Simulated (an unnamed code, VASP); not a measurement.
**Two plane-wave programs on Cs4In**

```
Cs In
1.0
    -4.19350    4.19350    4.19350
     4.19350   -4.19350    4.19350
     4.19350    4.19350   -4.19350
Cs In
4 1
Direct
  0.34960 0.34960 0.34960
  0.65040 0.00000 0.00000
  0.00000 0.00000 0.65040
  0.00000 0.65040 0.00000
  0.00000 0.00000 0.00000
```

Change from the starting cell: species swapped into the GeF4 type (I-43m, No. 217).

Alike in both runs: task relaxation of cell and atoms; functional PBE; k mesh 4 × 4 × 4; occupations gaussian, width 0.1 eV; no spin polarisation.

|  | VASP | unnamed code |
| --- | --- | --- |
| version | VASP 6.6.1 | unnamed code |
| potentials or method | VASP PAW PBE potentials, release 64 (Cs_sv, In_d), cutoff 600 eV | scalar-relativistic, plane waves, PAW |
| valence electrons in the cell | 49 | 49 |

VASP gave:

```
gap on the k mesh at the Fermi level, each at its own relaxed structure (eV) : none
relaxed volume (Å³/atom)                                                     : 90.33
relaxed cell length with the largest relative difference (Å)                 : 8.372
```

Q: Estimate the unnamed code's values.

A: gap on the k mesh at the Fermi level, each at its own relaxed structure (eV): none; relaxed volume (Å³/atom): 87.18; relaxed cell length with the largest relative difference (Å): 8.273.

A gap of «none» marks a metal or a gap that the smearing closes.

Neither program's run includes spin-orbit coupling. Noted on VASP's run: the volume moved by over 15 %.

Time and hardware:

|  | VASP | unnamed code |
| --- | --- | --- |
| wall time | not given | 70 s |
| run on | 1 core | 1 thread |
| processor | AMD EPYC 7R43 (Zen 3) | Arm Neoverse V1 |
| launch command | `mpirun -np 1 vasp_std > vasp.out` | `dft run input.yaml --threads 1 --pin off --max-ram 2560MiB --backend cpu --events-out ev --progress --plain --runs-dir out` |

Each time is that of a single run on a shared host, so it is rough. The unnamed code's time covers its whole relaxation, of 9 steps. The unnamed code was a development build.
